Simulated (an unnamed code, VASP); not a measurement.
## One calculation of Si4O7, two programs

Contents of INCAR:

```
PREC = Accurate ; ENCUT = 520
EDIFF = 1E-7 ; ISMEAR = 0
SIGMA = 0.05 ; LREAL = F
LASPH = T ; NELM = 60
ALGO = Normal ; ISIF = 2
LWAVE = F ; LCHARG = F
NBANDS = 40
```

KPOINTS

```
regular mesh
0
Gamma
  6 6 6
```

Contents of POSCAR:

```
Si4O7
1.0
    0.0000000000      4.1548619959     -2.6614337333
    0.0000000000     -4.1548619959     -2.6614337333
   -4.1548619959      0.0000000000      2.6614337333
Si O
4 7
Direct
    0.2500000000      0.7500000000      0.5000000000
    0.7500000000      0.2500000000      0.5000000000
    0.0000000000      0.0000000000      1.0000000000
    0.5000000000      0.5000000000      1.0000000000
    1.0000000000      0.3055647994      0.3055647994
    0.5555647994      0.7500000000      0.8055647994
    0.0555647994      0.2500000000      0.8055647994
    0.0000000000      0.6944352006      0.6944352006
    0.4361795787      0.0972176003      0.5333971790
    0.9444352006      0.7500000000      0.1944352006
    0.4444352006      0.2500000000      0.1944352006
```

Input for the unnamed code:

```yaml
crystal:
  lattice:
    - [0.0, 4.1548619959, -2.6614337333]
    - [0.0, -4.1548619959, -2.6614337333]
    - [-4.1548619959, 0.0, 2.6614337333]
  atoms:
    - { symbol: Si, position: [0.25, 0.75, 0.5] }
    - { symbol: Si, position: [0.75, 0.25, 0.5] }
    - { symbol: Si, position: [0.0, 0.0, 1.0] }
    - { symbol: Si, position: [0.5, 0.5, 1.0] }
    - { symbol: O, position: [1.0, 0.3055647994, 0.3055647994] }
    - { symbol: O, position: [0.5555647994, 0.75, 0.8055647994] }
    - { symbol: O, position: [0.0555647994, 0.25, 0.8055647994] }
    - { symbol: O, position: [0.0, 0.6944352006, 0.6944352006] }
    - { symbol: O, position: [0.4361795787, 0.0972176003, 0.533397179] }
    - { symbol: O, position: [0.9444352006, 0.75, 0.1944352006] }
    - { symbol: O, position: [0.4444352006, 0.25, 0.1944352006] }
basis:
  ecutwfc: 420
kpoints:
  mp_grid: { grid: [6, 6, 6] }
hamiltonian:
  xc: lda
  pseudopotentials: { kind: paw, paw: { folder: soft_1 } }
scf:
  occupations: { method: gaussian, width: 0.05 }
output:
  forces: true
  stress: true
  eigenvalues: true
  write_density: true
  write_potential: true
  elf: true
  volumetric_format: npy
```

Change from the starting cell: O vacancy; atom 9 moved 0.250 of the way to it and -0.375 Å across, host rigid.

Alike in both runs: task single point; functional LDA; k mesh 6 × 6 × 6; occupations gaussian, width 0.05 eV; no spin polarisation.

```csv
,VASP,unnamed code
version,VASP 6.6.1,unnamed code
potentials or method,"VASP PAW LDA potentials, release 64 (Si, O)","scalar-relativistic, plane waves, PAW"
plane-wave cutoff (eV),520,420
valence electrons in the cell,58,58
```

```tsv
	VASP	unnamed code	unnamed code less VASP
gap on the k mesh at the Fermi level (eV)	1.04	1.03	-0.007
least direct gap on the mesh (eV)	1.61	1.61	-0.007
pressure (GPa)	18.6	17.7	-0.92
traceless stress, the component that is largest in VASP (GPa)	18.31	17.53	-0.785
rms of the force components (eV/Å)	2.920	2.914	-0.0060
```

The unnamed code warns that its potentials were made for another functional, while VASP's fit it. LDA's correlation is that of Perdew and Zunger in VASP and of Perdew and Wang (1992) in the unnamed code. Atom by atom the forces differ by 0.019 eV/Å (rms over components).

How long it took:

- unnamed code: 10 s of wall time on 4 threads of an Arm Neoverse V1, started by `dft run input.yaml --threads 4 --pin off --max-ram 8192MiB --backend cpu --events-out ev --progress --plain --runs-dir out`.

Each run was timed once on a host shared with other jobs, which can slow it. A time includes anything else that the run computed. The unnamed code was a development build.
